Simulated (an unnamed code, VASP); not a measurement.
# Two plane-wave programs on CaCu4Bi

Contents of INCAR:

```
PREC     = Accurate       # precision mode
ENCUT    = 600            # plane-wave cutoff, eV
EDIFF    = 1E-7           # SCF threshold, eV
ISMEAR   = 0              # smearing method
SIGMA    = 0.1            # smearing width, eV
LREAL    = F              # projectors in reciprocal space
LASPH    = T              # aspherical terms in the spheres
NELM     = 60             # most SCF steps
ALGO     = Normal         # electronic algorithm
ISIF     = 3              # what is computed and relaxed
LWAVE    = F              # write WAVECAR
LCHARG   = F              # write CHGCAR
GGA      = PE             # functional
IBRION   = 2              # ionic algorithm
NSW      = 90             # ionic steps
EDIFFG   = -0.04          # ionic threshold
```

KPOINTS

```
regular mesh
0
Gamma
  4 4 4
```

File POSCAR:

```
CaCu4Bi
1.0
   -3.4127106800      3.4127106800      2.7153399900
    3.4127106800     -3.4127106800      2.7153399900
    3.4127106800      3.4127106800     -2.7153399900
Ca Cu Bi
1 4 1
Direct
    0.5000000000      0.5000000000      0.0000000000
    0.5000000000      0.8556050500      0.3556050500
    0.5000000000      0.1443949500      0.6443949500
    0.8556050500      0.5000000000      0.3556050500
    0.1443949500      0.5000000000      0.6443949500
    0.0000000000      0.0000000000      0.0000000000
```

Input for the unnamed code:

```yaml
crystal:
  lattice:
    - [-3.41271068, 3.41271068, 2.71533999]
    - [3.41271068, -3.41271068, 2.71533999]
    - [3.41271068, 3.41271068, -2.71533999]
  atoms:
    - { symbol: Ca, position: [0.5, 0.5, 0.0] }
    - { symbol: Cu, position: [0.5, 0.85560505, 0.35560505] }
    - { symbol: Cu, position: [0.5, 0.14439495, 0.64439495] }
    - { symbol: Cu, position: [0.85560505, 0.5, 0.35560505] }
    - { symbol: Cu, position: [0.14439495, 0.5, 0.64439495] }
    - { symbol: Bi, position: [0.0, 0.0, 0.0] }
basis:
  ecutwfc: 420
kpoints:
  mp_grid: { grid: [4, 4, 4] }
hamiltonian:
  xc: pbe
scf:
  occupations: { method: gaussian, width: 0.1 }
  lower_state_search: "off"
output:
  forces: true
  stress: true
  eigenvalues: true
relax:
  adjacent_minimum: "off"
  f_tol: 0.04
  max_steps: 70
  cell: { stress_tol: 0.4 }
```

Alike in both runs: task relaxation of cell and atoms; functional PBE; k mesh 4 × 4 × 4; occupations gaussian, width 0.1 eV; no spin polarisation.

|  | VASP | unnamed code |
| --- | --- | --- |
| version | VASP 6.6.1 | unnamed code |
| potentials or method | VASP PAW PBE potentials, release 64 (Ca_sv, Cu, Bi_d) | scalar-relativistic, plane waves, PAW |
| plane-wave cutoff (eV) | 600 | 420 |
| valence electrons in the cell | 69 | 101 |

```tsv
	VASP	unnamed code	unnamed code less VASP
gap on the k mesh at the Fermi level, each at its own relaxed structure (eV)	none	none	-
relaxed volume (Å³/atom)	26.60	26.43	-0.162
relaxed length of the cell vector where the two differ most in proportion (Å)	6.009	5.995	-0.0134
```

A gap of «none» marks a metal or a gap that the smearing closes. VASP's potentials hold 69 valence electrons a cell and the unnamed code's 101, so a difference there can come from the potentials and not from the codes.

The k mesh is coarse, so the values compare programs but aren't converged. Spin-orbit coupling is off throughout. Noted on VASP's run: the volume moved by over 15 %.

Run times:

|  | unnamed code | VASP |
| --- | --- | --- |
| wall time | 27 s | not given |
| run on | 1 thread | 1 core |
| processor | Intel Xeon 6975P-C (Granite Rapids) | Intel Xeon Platinum 8175M (Skylake/Cascade Lake) |
| launch command | `dft run input.yaml --threads 1 --pin off --max-ram 2560MiB --backend cpu --events-out ev --progress --plain --runs-dir out` | `mpirun -np 1 vasp_std > vasp.out` |

Each run was timed once on a host shared with other jobs, which can slow it. The unnamed code's time covers its whole relaxation, of 7 steps. The unnamed code was a development build.
